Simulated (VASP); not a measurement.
**Ti: electric field gradients with PBE**

Crystal: Ti.

```
Ti
1.0
     2.64046    0.00000    0.00000
     0.00000    2.64046    0.00000
     0.00000    0.00000    2.64046
Ti
1
Cartesian
  0.0000 0.0000 0.0000
```

This isn't the form of Ti at room conditions, which is hcp.

```yaml
Program: VASP 6.6.1
Task: electric field gradients
Functional: PBE
Potentials_or_basis: VASP PAW PBE potentials, release 64 (Ti_sv)
Cutoff: 520 eV
k_mesh: 15 × 15 × 15
Occupations: fermi-dirac, width 0.05 eV
Spin: no spin polarisation
Dipole_correction: no
Further_INCAR_settings: ALGO = Normal; EDIFF = 1e-08; NBANDS = 12
```

The pressure is -0.1 GPa. The band gap on the k mesh is zero (bands 6 and 7 overlap by 1.92 eV) and the largest electric field gradient by atom is zero within the noise of the run.

Levels at points of the mesh, in eV from the Fermi level:
| k point | band 2 | band 3 | band 4 | band 5 | band 6 | band 7 | band 8 | band 9 | band 10 | band 11 |
| --- | --- | --- | --- | --- | --- | --- | --- | --- | --- | --- |
| (0.00, 0.00, 0.00) | -32.34 | -32.34 | -32.34 | -5.69 | -1.26 | -1.26 | 3.92 | 3.92 | 3.92 | 15.69 |

Wall time 30 s on 1 thread of Intel Xeon 8259CL, on a shared host, peak memory 0.14 GiB.
